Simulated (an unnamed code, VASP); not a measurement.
## Two plane-wave programs on Na

```
Na
1.0
    -2.10638    2.10638    2.10638
     2.10638   -2.10638    2.10638
     2.10638    2.10638   -2.10638
Na
1
Direct
  0.00000 0.00000 0.00000
```

Alike in both runs: functional r2SCAN; k mesh 14 × 14 × 14; occupations gaussian, width 0.1 eV; no spin polarisation.

The unnamed code relaxed the structure, and its values are those at the end. VASP's run is a single point on that final structure, the one shown.

```csv
,VASP,unnamed code
version,VASP 6.6.1,unnamed code
potentials or method,"VASP PAW PBE potentials, release 64 (Na_pv)","scalar-relativistic, plane waves, PAW"
plane-wave cutoff (eV),520,500
valence electrons in the cell,7,9
```

|  | VASP | unnamed code | unnamed code less VASP |
| --- | --- | --- | --- |
| gap on the k mesh at the Fermi level (eV) | none | none | - |
| pressure (GPa) | 0.2 | 0.1 | -0.09 |

VASP's potentials were made for PBE, not for r2SCAN. A gap of «none» marks a metal or a gap that the smearing closes. VASP's potentials hold 7 valence electrons a cell and the unnamed code's 9, so a difference there can come from the potentials and not from the codes.

Time and hardware:

- unnamed code: 4.8 s of wall time on 1 thread of an Intel Xeon 6975P-C (Granite Rapids), started by `dft run input.yaml --threads 1 --pin off --max-ram 2560MiB --backend cpu --events-out ev --progress --plain --runs-dir out`.

Each time is that of a single run on a shared host, so it is rough. The unnamed code's time covers its whole relaxation, of 2 steps. The unnamed code was a development build. These times show the scale of the cost.
